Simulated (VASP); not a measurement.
Set up this calculation in VASP 6.6.1, as the native input.

```
Task                   : relaxation of the atoms
Functional             : PBE
Potentials or basis    : VASP PAW PBE potentials, release 64 (Au)
Cutoff                 : 520 eV
k mesh                 : 12 × 5 × 1
Occupations            : gaussian, width 0.1 eV
Spin                   : no spin polarisation
Dipole correction      : yes
Further INCAR settings : ALGO = Normal; EDIFF = 1e-06; IBRION = 2; EDIFFG = -0.02; NSW = 80
```

The structure of Au lies in POSCAR:

```
Au
1.0
    2.9402155840      0.0000000000      0.0000000000
    0.0000000000      7.2020279146      0.0000000000
    0.0000000000      0.0000000000     25.1852055535
Au
13
Direct
    0.5000000000      0.6666666667      0.2977938768
    0.0000000000      0.3333333333      0.3314948973
    0.5000000000      0.0000000000      0.3651959179
    0.0000000000      0.6666666667      0.3988969384
    0.5000000000      0.3333333333      0.4325979589
    0.0000000000      0.0000000000      0.4662989795
    0.5000000000      0.6666666667      0.5000000000
    0.0000000000      0.3333333333      0.5337010205
    0.5000000000      0.0000000000      0.5674020411
    0.0000000000      0.6666666667      0.6011030616
    0.5000000000      0.3333333333      0.6348040821
    0.0000000000      0.0000000000      0.6685051027
    0.5000000000      0.6666666667      0.7022061232
```

One way to write it, as run:

INCAR

```
SYSTEM = Au
ALGO     = Normal         ! electronic algorithm
DIPOL    = 0.5 0.5 0.500
EDIFF    = 1E-6           ! SCF threshold, eV
EDIFFG   = -0.02          ! ionic threshold
ENCUT    = 520            ! plane-wave cutoff, eV
GGA      = PE             ! functional
IBRION   = 2              ! ionic algorithm
IDIPOL   = 3            
ISIF     = 2              ! what is computed and relaxed
ISMEAR   = 0              ! smearing method
LASPH    = .True.         ! aspherical terms in the spheres
LCHARG   = .False.        ! write CHGCAR
LDIPOL   = .True.       
LREAL    = .False.        ! projectors in reciprocal space
LUSENCCL = .False.      
LWAVE    = .False.        ! write WAVECAR
NELM     = 80             ! most SCF steps
NSW      = 80             ! ionic steps
PREC     = Accurate       ! precision mode
SIGMA    = 0.1            ! smearing width, eV
```

KPOINTS

```
k-points
0
Gamma
  12 5 1
  0 0 0
```

Potentials or basis: VASP PAW PBE potentials, release 64 (Au).

Command:

```console
$ cat potpaw_PBE.64/Au/POTCAR > POTCAR
$ mpirun -np 1 vasp_std > vasp.out
```

It gave:

```
Energy gained by relaxing    : 15.3 meV/atom
Ionic steps                  : 29
Largest force after relaxing : 0.018 eV/Å
Band gap on the k mesh       : zero (an odd number of electrons rules out a gap without spin polarisation)
```

Caveat: spin-orbit coupling is left out, which moves the levels of the heavy elements.

It took 64 min on 1 × NVIDIA H100 80GB with 1 thread of AMD EPYC 7R13 Processor (Zen 3) (shared host), peak memory 1.8 GiB.
